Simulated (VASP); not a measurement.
# CuO2 (Fm-3m) in VASP: notebook

CuO2 is run at these levels: PBE+U; tasks: single point.

Program: VASP 6.6.1. These are calculated values, not measurements. Logs are shortened: lines on timing, memory, paths and dates and some standing lists are left out, and cuts for length are marked.

## (1) The cell of the first run

The structure is cubic, space group Fm-3m (No. 225). The conventional cell has a = 5.166 Å, b = 5.166 Å, c = 5.166 Å, α = 90.00°, β = 90.00°, γ = 90.00°. Within 3.0 Å of Cu (site symmetry m-3m) lie 8 O at 2.24 Å. O (site symmetry -43m) has 4 Cu at 2.24 Å and 6 O at 2.58 Å within 3.0 Å.

## (2) Single point, PBE+U

The input, INCAR:

```
PREC = Accurate ; ENCUT = 820
EDIFF = 1E-6 ; ISMEAR = 0
SIGMA = 0.1 ; LREAL = False
LASPH = True ; NELM = 200
ALGO = Normal ; ISIF = 2
LWAVE = False ; LCHARG = False
LMAXMIX = 4 ; LDAU = True
LDAUTYPE = 2 ; LDAUL = 2 -1
LDAUU = 4 0 ; LDAUJ = 0 0
LDAUPRINT = 1 ; GGA = PE
NBANDS = 22 ; GGA_COMPAT = False
```

The input, KPOINTS:

```
regular mesh
0
Gamma
  14 14 14
```

The input, POSCAR:

```
CuO2
1.0
    0.0000000000      2.5827836775      2.5827836775
    2.5827836775      0.0000000000      2.5827836775
    2.5827836775      2.5827836775      0.0000000000
Cu O
1 2
Direct
    0.0000000000      0.0000000000      0.0000000000
    0.2500000000      0.2500000000      0.2500000000
    0.7500000000      0.7500000000      0.7500000000
```

Potentials or basis: VASP PAW PBE potentials, release 64 (Cu_sv_GW, O).

Command:

```console
$ cat potpaw_PBE.64/Cu_sv_GW/POTCAR potpaw_PBE.64/O/POTCAR > POTCAR
$ mpirun -np 1 vasp_std > vasp.out
```

OUTCAR:

```text
PREC = Accurate
   ENCUT = 820
   EDIFF = 1E-6
   ISMEAR = 0
   LREAL = False
   LASPH = True
   NELM = 200
   ISIF = 2
   GGA = PE

 ion  position               nearest neighbor table
   1  0.000  0.000  0.000-   3 2.24   3 2.24   3 2.24   2 2.24   3 2.24   2 2.24   2 2.24   2 2.24

   2  0.250  0.250  0.250-   1 2.24   1 2.24   1 2.24   1 2.24
   3  0.750  0.750  0.750-   1 2.24   1 2.24   1 2.24   1 2.24

  LATTYP: Found a face centered cubic cell.
 ALAT       =     5.1655673550

  Lattice vectors:

 A1 = (   0.0000000000,   2.5827836775,   2.5827836775)
 A2 = (   2.5827836775,   0.0000000000,   2.5827836775)
 A3 = (   2.5827836775,   2.5827836775,   0.0000000000)

Analysis of symmetry for initial positions (statically):
=====================================================================
 Subroutine PRICEL returns:
 Original cell was already a primitive cell.

 Routine SETGRP: Setting up the symmetry group for a
 face centered cubic supercell.

 Subroutine GETGRP returns: Found 48 space group operations
 (whereof 48 operations were pure point group operations)
 out of a pool of 48 trial point group operations.

The static configuration has the point symmetry O_h .

Analysis of symmetry for dynamics (positions and initial velocities):
=====================================================================
 Subroutine PRICEL returns:
 Original cell was already a primitive cell.

 Routine SETGRP: Setting up the symmetry group for a
 face centered cubic supercell.

 Subroutine GETGRP returns: Found 48 space group operations
 (whereof 48 operations were pure point group operations)
 out of a pool of 48 trial point group operations.

The dynamic configuration has the point symmetry O_h .

 Subroutine INISYM returns: Found 48 space group operations
 (whereof 48 operations are pure point group operations),
 and found     1 'primitive' translations

----------------------------------------------------------------------------------------

                                     Primitive cell

  volume of cell :      34.4583

  direct lattice vectors                    reciprocal lattice vectors
     0.000000000  2.582783678  2.582783678    -0.193589577  0.193589577  0.193589577
     2.582783678  0.000000000  2.582783678     0.193589577 -0.193589577  0.193589577
     2.582783678  2.582783678  0.000000000     0.193589577  0.193589577 -0.193589577

  length of vectors
     3.652607705  3.652607705  3.652607705     0.335306983  0.335306983  0.335306983

  position of ions in fractional coordinates (direct lattice)
     0.000000000  0.000000000  0.000000000
     0.250000000  0.250000000  0.250000000
     0.750000000  0.750000000  0.750000000

  ion indices of the primitive-cell ions
   primitive index   ion index
                 1           1
                 2           2
                 3           3

----------------------------------------------------------------------------------------

 KPOINTS: regular mesh

Automatic generation of k-mesh.
 Grid dimensions read from file:
 generate k-points for:   14   14   14

 Generating k-lattice:

  Cartesian coordinates                     Fractional coordinates (reciprocal lattice)
    -0.013827827  0.013827827  0.013827827     0.071428571  0.000000000  0.000000000
     0.013827827 -0.013827827  0.013827827     0.000000000  0.071428571  0.000000000
     0.013827827  0.013827827 -0.013827827     0.000000000  0.000000000  0.071428571

[... 40 lines left out ...]
   total plane-waves  NPLWV =  46656
   dimension x,y,z NGX =    36 NGY =   36 NGZ =   36
   dimension x,y,z NGXF=    72 NGYF=   72 NGZF=   72
   ions per type =               1   2
   NGX,Y,Z   is equivalent  to a cutoff of  16.39, 16.39, 16.39 a.u.
   NGXF,Y,Z  is equivalent  to a cutoff of  32.77, 32.77, 32.77 a.u.
 SYSTEM =  unknown system
   PREC   = accura    normal or accurate (medium, high low for compatibility)
   ISTART =      0    job   : 0-new  1-cont  2-samecut
   ICHARG =      2    charge: 1-file 2-atom 10-const
   ISPIN  =      1    spin polarized calculation?
   LNONCOLLINEAR =      F non collinear calculations
   LSORBIT =      F    spin-orbit coupling
   LASPH  =      T    aspherical Exc in radial PAW
   ENCUT  =  820.0 eV  60.27 Ry    7.76 a.u.   8.53  8.53  8.53*2*pi/ulx,y,z
   NELM   =    200;   NELMIN=  2; NELMDL= -5     # of ELM steps
   EDIFF  = 0.1E-05   stopping-criterion for ELM
   LREAL  =      F    real-space projection
   EDIFFG = 0.1E-04   stopping-criterion for IOM
   NSW    =      0    number of steps for IOM
   IBRION =     -1    ionic relax: 0-MD 1-quasi-New 2-CG
   NFREE  =      0    steps in history (QN), initial steepest desc. (CG)
   ISIF   =      2    stress and relaxation
   ISYM   =      2    0-nonsym 1-usesym 2-fastsym
   POTIM  = 0.5000    time-step for ionic-motion
   TEBEG  =    0.0;   TEEND  =   0.0 temperature during run
   PSTRESS=    0.0 pullay stress
   NELECT =      31.0000    total number of electrons
   NUPDOWN=      -1.0000    fix difference up-down
   EMIN   =  10.00;   EMAX   =-10.00  energy-range for DOS
   EFERMI =   0.00;   METHOD = LEGACY
   ISMEAR =     0;   SIGMA  =   0.10  broadening in eV -4-tet -1-fermi 0-gaus
   EFERMI_NEDOS =   21; number of points for ismear=-14 and -15
   IALGO  =     38    algorithm
   IMIX   =      4    mixing-type and parameters
     AMIX     =   0.40;   BMIX     =  1.00
     AMIX_MAG =   1.60;   BMIX_MAG =  1.00
  volume/ion in A,a.u.               =      11.49        77.51
  Fermi-wavevector in a.u.,A,eV,Ry     =   1.580389  2.986502 33.982316  2.497630
  Thomas-Fermi vector in A             =   2.680624
   LORBIT       =      0    0 simple, 1 ext, 2 COOP (PROOUT), +10 PAW based schemes
 LDA+U is selected, type is set to LDAUTYPE =  2
   angular momentum for each species LDAUL =     2   -1
   U (eV)           for each species LDAUU =   4.0  0.0
   J (eV)           for each species LDAUJ =   0.0  0.0
   GGA     = PE    functional components
   LHFCALC =     F    Hartree Fock is set to
   AEXX    =    0.0000 exact exchange contribution
   IVDW    =     0    specifies the selected vdW correction
   LEPSILON=     F    determine dielectric tensor
   LRPA    =     F    only Hartree local field effects (RPA)
 non-spin polarized calculation
 Gauss-broadening in eV      SIGMA  =   0.10
  energy-cutoff  :      820.00
  volume of cell :       34.46
 maximum number of plane-waves:      1862
 NGX is ok and might be reduce to    36

atom =   1  type =  1  l = 2

 onsite density matrix

spin component  1

  0.8484  0.0000  0.0000 -0.0000 -0.0000
  0.0000  0.8484 -0.0000 -0.0000 -0.0000
  0.0000 -0.0000  0.9461 -0.0000 -0.0000
 -0.0000 -0.0000 -0.0000  0.8484 -0.0000
 -0.0000 -0.0000 -0.0000 -0.0000  0.9461

spin component  2

  0.8484  0.0000  0.0000 -0.0000 -0.0000
  0.0000  0.8484 -0.0000 -0.0000 -0.0000
  0.0000 -0.0000  0.9461 -0.0000 -0.0000
 -0.0000 -0.0000 -0.0000  0.8484 -0.0000
 -0.0000 -0.0000 -0.0000 -0.0000  0.9461

 occupancies and eigenvectors

  o =  0.8484  v =  0.0000  0.4037 -0.0000  0.9149 -0.0000  0.0000  0.0000  0.0000  0.0000  0.0000      0.0000  0.0000  0.0000  0.0000  0.0000  0.0000  0.0000  0.0000  0.0000  0.0000
  o =  0.8484  v =  0.0000  0.0000  0.0000  0.0000  0.0000  0.0000  0.4037 -0.0000  0.9149 -0.0000      0.0000  0.0000  0.0000  0.0000  0.0000  0.0000  0.0000  0.0000  0.0000  0.0000
  o =  0.8484  v =  1.0000  0.0000  0.0000  0.0000  0.0000  0.0000  0.0000  0.0000  0.0000  0.0000      0.0000  0.0000  0.0000  0.0000  0.0000  0.0000  0.0000  0.0000  0.0000  0.0000
  o =  0.8484  v =  0.0000  0.0000  0.0000  0.0000  0.0000  1.0000  0.0000  0.0000  0.0000  0.0000      0.0000  0.0000  0.0000  0.0000  0.0000  0.0000  0.0000  0.0000  0.0000  0.0000
  o =  0.8484  v =  0.0000  0.0000  0.0000  0.0000  0.0000  0.0000 -0.9149  0.0000  0.4037  0.0000      0.0000  0.0000  0.0000  0.0000  0.0000  0.0000  0.0000  0.0000  0.0000  0.0000
  o =  0.8484  v =  0.0000 -0.9149  0.0000  0.4037  0.0000  0.0000  0.0000  0.0000  0.0000  0.0000      0.0000  0.0000  0.0000  0.0000  0.0000  0.0000  0.0000  0.0000  0.0000  0.0000
  o =  0.9461  v =  0.0000  0.0000 -0.0856  0.0000  0.9963  0.0000  0.0000  0.0000  0.0000  0.0000      0.0000  0.0000  0.0000  0.0000  0.0000  0.0000  0.0000  0.0000  0.0000  0.0000
  o =  0.9461  v =  0.0000  0.0000  0.0000  0.0000  0.0000  0.0000  0.0000 -0.0856  0.0000  0.9963      0.0000  0.0000  0.0000  0.0000  0.0000  0.0000  0.0000  0.0000  0.0000  0.0000
  o =  0.9461  v =  0.0000  0.0000  0.0000  0.0000  0.0000  0.0000  0.0000  0.9963  0.0000  0.0856      0.0000  0.0000  0.0000  0.0000  0.0000  0.0000  0.0000  0.0000  0.0000  0.0000
  o =  0.9461  v =  0.0000  0.0000  0.9963  0.0000  0.0856  0.0000  0.0000  0.0000  0.0000  0.0000      0.0000  0.0000  0.0000  0.0000  0.0000  0.0000  0.0000  0.0000  0.0000  0.0000

 number of electron      31.0000004 magnetization

 Free energy of the ion-electron system (eV)
  ---------------------------------------------------
  ext. energy  EPLUGINS =         0.00000000
  ---------------------------------------------------
  free energy    TOTEN  =       -10.51752344 eV

  energy without entropy =      -10.45950361  energy(sigma->0) =      -10.48851353

 E-fermi :   1.6949     XC(G=0): -10.9337

 val. band max:        1.6932416372   @ k =   0.4286   0.2857   0.0714
 cond. band min:       1.6950390243   @ k =  -0.2143   0.3571   0.1429
 fundamental gap:      0.0017973871
 Fermi energy:         1.6948627402

 k-point     1 :       0.0000    0.0000    0.0000
  band No.  band energies     occupation
      1    -109.4463      2.00000
      2     -66.8264      2.00000
      3     -66.8264      2.00000
      4     -66.8264      2.00000
      5     -16.4200      2.00000
      6     -13.8706      2.00000
[... 589 lines left out ...]
     21      14.9148      0.00000
     22      18.3303      0.00000

 [... further k-points ...]

------------------------ aborting loop because EDIFF is reached ----------------------------------------

  FORCE on cell =-STRESS in cart. coord.  units (eV):
  Direction    XX          YY          ZZ          XY          YZ          ZX
  --------------------------------------------------------------------------------------
  -------------------------------------------------------------------------------------
  Total       -4.2271703     -4.2271703     -4.2271703      0.0000000     -0.0000000     -0.0000000
  in kB     -196.5469146   -196.5469146   -196.5469146      0.0000000     -0.0000000     -0.0000000
  external PRESSURE =    -196.5469146 kB  Pullay stress =       0.0000000 kB

 VOLUME and BASIS-vectors are now :
 -----------------------------------------------------------------------------
  energy-cutoff  :      820.00
  volume of cell :       34.46
      direct lattice vectors                 reciprocal lattice vectors
     0.000000000  2.582783678  2.582783678    -0.193589577  0.193589577  0.193589577
     2.582783678  0.000000000  2.582783678     0.193589577 -0.193589577  0.193589577
     2.582783678  2.582783678  0.000000000     0.193589577  0.193589577 -0.193589577

 POSITION                                       TOTAL-FORCE (eV/Angst)
 -----------------------------------------------------------------------------------
      0.00000      0.00000      0.00000        -0.000000     -0.000000      0.000000
      1.29139      1.29139      1.29139        -0.000000     -0.000000     -0.000000
      3.87418      3.87418      3.87418         0.000000      0.000000      0.000000
 -----------------------------------------------------------------------------------
    total drift:                               -0.000000      0.000000      0.000000

  FREE ENERGIE OF THE ION-ELECTRON SYSTEM (eV)
  ---------------------------------------------------
  free  energy   TOTEN  =       -10.5175234444 eV

  energy  without entropy=      -10.4595036071  energy(sigma->0) =      -10.48851353
```

It took 5.4 min on 1 thread of AMD EPYC 7R43 (Zen 3), shared host; peak memory 0.29 GiB.

Results:

| Quantity | Value |
| --- | --- |
| Free energy | -10.5175 eV |
| Pressure | -19.7 GPa |
| Band gap on the k mesh | zero (an odd number of electrons rules out a gap without spin polarisation) |

Levels at points of the mesh, in eV from the Fermi level:
```
           k point  band 12  band 13  band 14  band 15  band 16  band 17  band 18  band 19
(0.00, 0.00, 0.00)    -0.67    -0.67    -0.67    -0.13    -0.13    -0.13     4.61    11.69
(0.50, 0.00, 0.00)    -2.47    -2.03    -2.03    -1.98    -0.02    -0.02     8.18    10.19
(0.50, 0.50, 0.00)    -2.62    -2.35    -2.06     0.11     0.51     0.51     7.99    10.73
```

Eigenvalues of the final occupation matrices:
```
    site  spin  trace               eigenvalues
site 1 d     1   4.44  0.85 0.85 0.85 0.95 0.95
site 1 d     2   4.44  0.85 0.85 0.85 0.95 0.95
```

Caveat: the cell stands under tension; an odd number of electrons without spin polarisation forces a metal; a magnetic or distorted state may lie lower; U without spin polarisation on a metal has little footing.

## (3) Single point, PBE+U

This run uses another cell than the first one, of 9.73 Å³/atom.

The input, INCAR:

```
SYSTEM = CuO2
  PREC = Accurate
  ENCUT = 820
  EDIFF = 1E-6
  ISMEAR = 0
  SIGMA = 0.1
  LREAL = .False.
  LASPH = .True.
  NELM = 200
  ALGO = Normal
  ISIF = 2
  LWAVE = .False.
  LCHARG = .False.
  LMAXMIX = 4
  LDAU = .True.
  LDAUTYPE = 2
  LDAUL = 2 -1
  LDAUU = 4 0
  LDAUJ = 0 0
  LDAUPRINT = 1
  GGA = PE
  NBANDS = 22
  GGA_COMPAT = .False.
```

The input, KPOINTS:

```
Automatic mesh
0
Gamma
  14 14 14
  0 0 0
```

The input, POSCAR:

```
CuO2
1.0
    0.0000000000      2.4441472340      2.4441472340
    2.4441472340      0.0000000000      2.4441472340
    2.4441472340      2.4441472340      0.0000000000
Cu O
1 2
Direct
    0.0000000000      0.0000000000      0.0000000000
    0.2500000000      0.2500000000      0.2500000000
    0.7500000000      0.7500000000      0.7500000000
```

Potentials or basis: VASP PAW PBE potentials, release 64 (Cu_sv_GW, O).

Command:

```console
$ cat potpaw_PBE.64/Cu_sv_GW/POTCAR potpaw_PBE.64/O/POTCAR > POTCAR
$ mpirun -np 1 vasp_std > vasp.out
```

Run time: 61 s. Hardware: 1 thread of Intel Xeon 6975P-C (Granite Rapids), shared host; peak memory 0.28 GiB.

The run converged. Its results:

```yaml
Free_energy: -10.9647 eV
Pressure: -4.8 GPa
Band_gap_on_the_k_mesh: zero (an odd number of electrons rules out a gap without spin polarisation)
```

Levels at points of the mesh, in eV from the Fermi level:
```
           k point  band 12  band 13  band 14  band 15  band 16  band 17  band 18  band 19  band 20  band 21
(0.00, 0.00, 0.00)    -0.90    -0.90    -0.90    -0.11    -0.11    -0.11     5.74    12.12    12.12    12.12
(0.50, 0.00, 0.00)    -3.09    -2.62    -2.62    -2.24     0.00     0.00     9.64    10.90    15.59    15.59
(0.50, 0.50, 0.00)    -3.14    -2.80    -2.37     0.09     0.63     0.63     8.76    11.99    12.65    16.91
```

Eigenvalues of the final occupation matrices:
```csv
site,spin,trace,eigenvalues
site 1 d,1,4.42,0.84 0.84 0.84 0.95 0.95
site 1 d,2,4.42,0.84 0.84 0.84 0.95 0.95
```

Caveat: the cell stands under tension; an odd number of electrons without spin polarisation forces a metal; a magnetic or distorted state may lie lower; U without spin polarisation on a metal has little footing.
